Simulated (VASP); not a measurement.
# Ca (Pm-3m) in VASP: further runs

The runs below take Ca through single point, with PBE.

Everything below comes from runs of VASP 6.6.1. Logs are shortened: lines on timing, memory, paths and dates and some standing lists are left out, and cuts for length are marked.

## Step 1: The cell of the first run

It takes space group Pm-3m (No. 221, cubic). The conventional cell has a = 3.460 Å, b = 3.460 Å, c = 3.460 Å, α = 90.00°, β = 90.00°, γ = 90.00°. Within 4.5 Å of Ca (site symmetry m-3m) lie 6 Ca at 3.46 Å.

This isn't the form of Ca at room conditions, which is fcc.

## Step 2: Single point, PBE (41.44 Å³/atom)

The input, INCAR:

```
SYSTEM = Ca
PREC = Accurate
ENCUT = 520
EDIFF = 1E-6
ISMEAR = -1
SIGMA = 0.05
LREAL = .FALSE.
LASPH = .TRUE.
NELM = 100
ALGO = Normal
ISIF = 2
LWAVE = .FALSE.
LCHARG = .FALSE.
GGA = PE
NBANDS = 11
```

The input, KPOINTS:

```
regular mesh
0
G
  13 13 13
  0 0 0
```

The input, POSCAR:

```
Ca
1.0
    3.4604781773      0.0000000000      0.0000000000
    0.0000000000      3.4604781773      0.0000000000
    0.0000000000      0.0000000000      3.4604781773
Ca
1
Direct
    0.0000000000      0.0000000000      0.0000000000
```

Potentials or basis: VASP PAW PBE potentials, release 64 (Ca_sv).

On the command line:

```bash
> cat potpaw_PBE.64/Ca_sv/POTCAR > POTCAR
> mpirun -np 1 vasp_std > vasp.out
```

OUTCAR:

```text
SYSTEM = Ca
   PREC = Accurate
   ENCUT = 520
   EDIFF = 1E-6
   ISMEAR = -1
   LREAL = .FALSE.
   LASPH = .TRUE.
   NELM = 100
   ISIF = 2
   GGA = PE

 ion  position               nearest neighbor table
   1  0.000  0.000  0.000-

  LATTYP: Found a simple cubic cell.
 ALAT       =     3.4604781773

  Lattice vectors:

 A1 = (   3.4604781773,   0.0000000000,   0.0000000000)
 A2 = (   0.0000000000,   3.4604781773,   0.0000000000)
 A3 = (   0.0000000000,   0.0000000000,   3.4604781773)

Analysis of symmetry for initial positions (statically):
=====================================================================
 Subroutine PRICEL returns:
 Original cell was already a primitive cell.

 Routine SETGRP: Setting up the symmetry group for a
 simple cubic supercell.

 Subroutine GETGRP returns: Found 48 space group operations
 (whereof 48 operations were pure point group operations)
 out of a pool of 48 trial point group operations.

The static configuration has the point symmetry O_h .

Analysis of symmetry for dynamics (positions and initial velocities):
=====================================================================
 Subroutine PRICEL returns:
 Original cell was already a primitive cell.

 Routine SETGRP: Setting up the symmetry group for a
 simple cubic supercell.

 Subroutine GETGRP returns: Found 48 space group operations
 (whereof 48 operations were pure point group operations)
 out of a pool of 48 trial point group operations.

The dynamic configuration has the point symmetry O_h .

 Subroutine INISYM returns: Found 48 space group operations
 (whereof 48 operations are pure point group operations),
 and found     1 'primitive' translations

----------------------------------------------------------------------------------------

                                     Primitive cell

  volume of cell :      41.4389

  direct lattice vectors                    reciprocal lattice vectors
     3.460478177  0.000000000  0.000000000     0.288977404  0.000000000  0.000000000
     0.000000000  3.460478177  0.000000000     0.000000000  0.288977404  0.000000000
     0.000000000  0.000000000  3.460478177     0.000000000  0.000000000  0.288977404

  length of vectors
     3.460478177  3.460478177  3.460478177     0.288977404  0.288977404  0.288977404

  position of ions in fractional coordinates (direct lattice)
     0.000000000  0.000000000  0.000000000

  ion indices of the primitive-cell ions
   primitive index   ion index
                 1           1

----------------------------------------------------------------------------------------

 KPOINTS: regular mesh

Automatic generation of k-mesh.
 Grid dimensions read from file:
 generate k-points for:   13   13   13

 Generating k-lattice:

  Cartesian coordinates                     Fractional coordinates (reciprocal lattice)
     0.022229031  0.000000000  0.000000000     0.076923077  0.000000000  0.000000000
     0.000000000  0.022229031  0.000000000     0.000000000  0.076923077  0.000000000
     0.000000000  0.000000000  0.022229031     0.000000000  0.000000000  0.076923077

  Length of vectors
     0.022229031  0.022229031  0.022229031

  Shift w.r.t. Gamma in fractional coordinates (k-lattice)
     0.000000000  0.000000000  0.000000000

 Subroutine IBZKPT returns following result:
 ===========================================

 Found     84 irreducible k-points:

 Following reciprocal coordinates:
            Coordinates               Weight
  0.000000  0.000000  0.000000      1.000000
  0.076923  0.000000  0.000000      6.000000
  0.153846  0.000000  0.000000      6.000000
  0.230769  0.000000  0.000000      6.000000
  0.307692  0.000000  0.000000      6.000000
  0.384615  0.000000  0.000000      6.000000
[... 16 lines left out ...]
  0.307692  0.307692  0.000000     12.000000
  0.384615  0.307692  0.000000     24.000000
 [... further k-points ...]
   k-points           NKPTS =     84   k-points in BZ     NKDIM =     84   number of bands    NBANDS=     11
   number of dos      NEDOS =    301   number of ions     NIONS =      1
   total plane-waves  NPLWV =  21952
   dimension x,y,z NGX =    28 NGY =   28 NGZ =   28
   dimension x,y,z NGXF=    56 NGYF=   56 NGZF=   56
   ions per type =               1
   NGX,Y,Z   is equivalent  to a cutoff of  13.45, 13.45, 13.45 a.u.
   NGXF,Y,Z  is equivalent  to a cutoff of  26.90, 26.90, 26.90 a.u.
 SYSTEM =  Ca
   PREC   = accura    normal or accurate (medium, high low for compatibility)
   ISTART =      0    job   : 0-new  1-cont  2-samecut
   ICHARG =      2    charge: 1-file 2-atom 10-const
   ISPIN  =      1    spin polarized calculation?
   LNONCOLLINEAR =      F non collinear calculations
   LSORBIT =      F    spin-orbit coupling
   LASPH  =      T    aspherical Exc in radial PAW
   ENCUT  =  520.0 eV  38.22 Ry    6.18 a.u.   6.43  6.43  6.43*2*pi/ulx,y,z
   NELM   =    100;   NELMIN=  2; NELMDL= -5     # of ELM steps
   EDIFF  = 0.1E-05   stopping-criterion for ELM
   LREAL  =      F    real-space projection
   EDIFFG = 0.1E-04   stopping-criterion for IOM
   NSW    =      0    number of steps for IOM
   IBRION =     -1    ionic relax: 0-MD 1-quasi-New 2-CG
   NFREE  =      0    steps in history (QN), initial steepest desc. (CG)
   ISIF   =      2    stress and relaxation
   ISYM   =      2    0-nonsym 1-usesym 2-fastsym
   POTIM  = 0.5000    time-step for ionic-motion
   TEBEG  =    0.0;   TEEND  =   0.0 temperature during run
   PSTRESS=    0.0 pullay stress
   NELECT =      10.0000    total number of electrons
   NUPDOWN=      -1.0000    fix difference up-down
   EMIN   =  10.00;   EMAX   =-10.00  energy-range for DOS
   EFERMI =   0.00;   METHOD = LEGACY
   ISMEAR =    -1;   SIGMA  =   0.05  broadening in eV -4-tet -1-fermi 0-gaus
   EFERMI_NEDOS =   21; number of points for ismear=-14 and -15
   IALGO  =     38    algorithm
   IMIX   =      4    mixing-type and parameters
     AMIX     =   0.40;   BMIX     =  1.00
     AMIX_MAG =   1.60;   BMIX_MAG =  1.00
  volume/ion in A,a.u.               =      41.44       279.64
  Fermi-wavevector in a.u.,A,eV,Ry     =   1.019230  1.926065 14.134128  1.038829
  Thomas-Fermi vector in A             =   2.152732
   LORBIT       =      0    0 simple, 1 ext, 2 COOP (PROOUT), +10 PAW based schemes
   GGA     = PE    functional components
   LHFCALC =     F    Hartree Fock is set to
   AEXX    =    0.0000 exact exchange contribution
   IVDW    =     0    specifies the selected vdW correction
   LEPSILON=     F    determine dielectric tensor
   LRPA    =     F    only Hartree local field effects (RPA)
 non-spin polarized calculation
  energy-cutoff  :      520.00
  volume of cell :       41.44
 maximum number of plane-waves:      1141
 NGX is ok and might be reduce to    28
   NGX = 13   NGY = 13   NGZ = 13

 number of electron      10.0000001 magnetization

 Free energy of the ion-electron system (eV)
  ---------------------------------------------------
  ext. energy  EPLUGINS =         0.00000000
  ---------------------------------------------------
  free energy    TOTEN  =        -1.53655280 eV

  energy without entropy =       -1.52865400  energy(sigma->0) =       -1.53260340

 E-fermi :   1.9148     XC(G=0):  -7.7692

 val. band max:        1.9108887300   @ k =   0.3846   0.3846   0.3077
 cond. band min:       1.9222049295   @ k =   0.4615   0.2308   0.0769
 fundamental gap:      0.0113161994
 Fermi energy:         1.9148061072

 k-point     1 :       0.0000    0.0000    0.0000
  band No.  band energies     occupation
      1     -40.2019      2.00000
      2     -21.0802      2.00000
      3     -21.0802      2.00000
      4     -21.0802      2.00000
      5      -1.9636      2.00000
      6       2.7626      0.00000
      7       2.7626      0.00000
      8       6.1580      0.00000
      9       6.1580      0.00000
     10       6.1580      0.00000
     11      10.8126      0.00000

 k-point     2 :       0.0769    0.0000    0.0000
  band No.  band energies     occupation
      1     -40.2006      2.00000
      2     -21.0944      2.00000
      3     -21.0790      2.00000
      4     -21.0790      2.00000
      5      -1.8768      2.00000
      6       2.7893      0.00000
      7       2.7925      0.00000
      8       6.0581      0.00000
      9       6.0581      0.00000
     10       6.1646      0.00000
     11      10.2258      0.00000

 k-point     3 :       0.1538    0.0000    0.0000
  band No.  band energies     occupation
      1     -40.1972      2.00000
      2     -21.1335      2.00000
      3     -21.0757      2.00000
      4     -21.0757      2.00000
      5      -1.6216      2.00000
      6       2.8532      0.00000
      7       2.8651      0.00000
      8       5.8067      0.00000
      9       5.8067      0.00000
     10       6.1829      0.00000
     11       9.1681      0.00000

 k-point     4 :       0.2308    0.0000    0.0000
  band No.  band energies     occupation
      1     -40.1923      2.00000
      2     -21.1881      2.00000
      3     -21.0710      2.00000
      4     -21.0710      2.00000
      5      -1.2129      2.00000
      6       2.8537      0.00000
      7       2.9765      0.00000
      8       5.4991      0.00000
      9       5.4991      0.00000
     10       6.2088      0.00000
     11       8.2315      0.00000
[... 239 lines left out ...]
 k-point    22 :       0.4615    0.2308    0.0000
  band No.  band energies     occupation
      1     -40.1710      2.00000
      2     -21.3050      2.00000
      3     -21.1626      2.00000
      4     -21.0509      2.00000
      5       1.2119      2.00000
      6       1.8563      1.52664
      7       3.6741      0.00000
      8       4.5920      0.00000
      9       5.0194      0.00000
     10       5.7375      0.00000
     11       7.3575      0.00000

 k-point    23 :       0.3077    0.3077    0.0000
  band No.  band energies     occupation
      1     -40.1726      2.00000
      2     -21.2290      2.00000
      3     -21.2234      2.00000
      4     -21.0524      2.00000
      5       0.4449      2.00000
      6       2.7831      0.00000
      7       3.6795      0.00000
      8       4.3719      0.00000
      9       5.3234      0.00000
     10       5.4776      0.00000
     11       7.9904      0.00000

 k-point    24 :       0.3846    0.3077    0.0000
  band No.  band energies     occupation
      1     -40.1684      2.00000
      2     -21.2719      2.00000
      3     -21.2205      2.00000
      4     -21.0484      2.00000
      5       0.9446      2.00000
      6       2.5245      0.00001
      7       3.8447      0.00000
      8       4.4068      0.00000
      9       5.1903      0.00000
     10       5.4659      0.00000
     11       7.5637      0.00000

 [... further k-points ...]

------------------------ aborting loop because EDIFF is reached ----------------------------------------

  FORCE on cell =-STRESS in cart. coord.  units (eV):
  Direction    XX          YY          ZZ          XY          YZ          ZX
  --------------------------------------------------------------------------------------
  -------------------------------------------------------------------------------------
  Total        0.1583675      0.1583675      0.1583675     -0.0000000      0.0000000     -0.0000000
  in kB        6.1230557      6.1230557      6.1230557     -0.0000000      0.0000000     -0.0000000
  external PRESSURE =       6.1230557 kB  Pullay stress =       0.0000000 kB

 VOLUME and BASIS-vectors are now :
 -----------------------------------------------------------------------------
  energy-cutoff  :      520.00
  volume of cell :       41.44
      direct lattice vectors                 reciprocal lattice vectors
     3.460478177  0.000000000  0.000000000     0.288977404  0.000000000  0.000000000
     0.000000000  3.460478177  0.000000000     0.000000000  0.288977404  0.000000000
     0.000000000  0.000000000  3.460478177     0.000000000  0.000000000  0.288977404

 POSITION                                       TOTAL-FORCE (eV/Angst)
 -----------------------------------------------------------------------------------
      0.00000      0.00000      0.00000         0.000000      0.000000      0.000000
 -----------------------------------------------------------------------------------
    total drift:                               -0.000000     -0.000000     -0.000000

  FREE ENERGIE OF THE ION-ELECTRON SYSTEM (eV)
  ---------------------------------------------------
  free  energy   TOTEN  =        -1.5365528033 eV

  energy  without entropy=       -1.5286540042  energy(sigma->0) =       -1.53260340
```

Run time: 31 s. Hardware: 1 thread of Intel Xeon Platinum 8259CL at 2.50GHz (Skylake/Cascade Lake), shared host; peak memory 0.17 GiB.

What came out:

* Free energy: -1.5366 eV
* Pressure: 0.6 GPa
* Band gap on the k mesh: zero (bands 5 and 6 overlap by 0.93 eV)

Levels at points of the mesh, in eV from the Fermi level:
```
           k point  band 2  band 3  band 4  band 5  band 6  band 7  band 8  band 9
(0.00, 0.00, 0.00)  -23.00  -23.00  -23.00   -3.88    0.85    0.85    4.24    4.24
```

(Part 1 of 2 ends here.)

The gap in the log of VASP goes by the Fermi energy; the results here count the filled bands.